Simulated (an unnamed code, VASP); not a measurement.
**Two plane-wave programs on Zn15O16**

```
Zn O
1.0
     6.55884    0.00000    0.00000
    -3.27942    5.68012    0.00000
     0.00000    0.00000   10.58634
Zn O
15 16
Direct
  0.67250 0.33611 0.50396
  0.17036 0.32910 0.00255
  0.33293 0.16633 0.73125
  0.16313 0.33616 0.50393
  0.32545 0.66258 0.24729
  0.17036 0.84099 0.00255
  0.33538 0.66756 0.75685
  0.16313 0.82670 0.50393
  0.83684 0.17405 0.24728
  0.65850 0.32912 0.00243
  0.83182 0.16397 0.75682
  0.83685 0.66253 0.24728
  0.66641 0.83307 0.00773
  0.83182 0.66758 0.75682
  0.66628 0.83300 0.49816
  0.33290 0.16631 0.52042
  0.15653 0.34291 0.18389
  0.33305 0.16639 0.92775
  0.15814 0.34123 0.69664
  0.33091 0.66531 0.43614
  0.15654 0.81335 0.18389
  0.33784 0.66879 0.94336
  0.15813 0.81663 0.69664
  0.83398 0.16844 0.43612
  0.68612 0.34292 0.18378
  0.83070 0.16161 0.94333
  0.68267 0.34120 0.69666
  0.83398 0.66525 0.43612
  0.66638 0.83305 0.19703
  0.83071 0.66882 0.94333
  0.66633 0.83302 0.68634
```

Alike in both runs: functional PBE; k mesh 1 × 1 × 1; occupations fermi-dirac, width 0.01 eV; no spin polarisation.

The unnamed code relaxed the structure, and its values are those at the end. VASP's run is a single point on that final structure, the one shown.

|  | VASP | unnamed code |
| --- | --- | --- |
| version | VASP 6.6.1 | unnamed code |
| potentials or method | VASP PAW PBE potentials, release 64 (Zn, O), cutoff 520 eV | plane-wave PAW DFT |
| valence electrons in the cell | 276 | 276 |

|  | VASP | unnamed code | unnamed code less VASP |
| --- | --- | --- | --- |
| rms of the force components (eV/Å) | 0.017 | 0.001 | -0.0163 |

Run times:

- unnamed code: 26 s of wall time on 1 NVIDIA H100 GPU, with 2 threads of an AMD EPYC 7R13 (Zen 3).

Each time is that of a single run on a shared host, so it is rough. The unnamed code's time covers its whole relaxation, of 10 steps. The unnamed code was a development build.
